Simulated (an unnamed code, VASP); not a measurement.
One calculation of CrNi3, two programs

```xyz
4
Lattice="0.0000 2.8181 2.8181 2.8181 0.0000 2.8181 2.8181 2.8181 0.0000" Properties=species:S:1:pos:R:3 pbc="T T T"
Cr    0.0000    0.0000    0.0000
Ni    4.2272    4.2272    4.2272
Ni    1.4091    1.4091    1.4091
Ni    2.8181    2.8181    2.8181
```

Alike in both runs: task single point; functional LDA; k mesh 7 × 7 × 7; collinear spin.

```csv
,VASP,unnamed code
version,VASP 6.6.1,unnamed code
potentials or method,"VASP PAW LDA potentials, release 64 (Cr_pv, Ni), cutoff 520 eV","plane waves, PAW"
occupations,"methfessel-paxton of order 1, width 0.15 eV","cold, width 0.15 eV"
valence electrons in the cell,42,68
```

|  | VASP | unnamed code | unnamed code less VASP |
| --- | --- | --- | --- |
| gap on the k mesh at the Fermi level (eV) | none | none | - |
| pressure (GPa) | -17.3 | -16.9 | +0.39 |
| net moment per atom (μB) | 0.43 | 0.45 | +0.028 |
| size of the moment on the site where the two differ most (μB) | 1.20 | 1.28 | +0.074 |

LDA's correlation is that of Perdew and Zunger in VASP and of Perdew and Wang (1992) in the unnamed code. Site moments also hang on the region over which each program counts them. A gap of «none» marks a metal or a gap that the smearing closes. VASP's potentials hold 42 valence electrons a cell and the unnamed code's 68, so a difference there can come from the potentials and not from the codes. The unnamed code's warnings: seeded moment not kept, stability check not made.
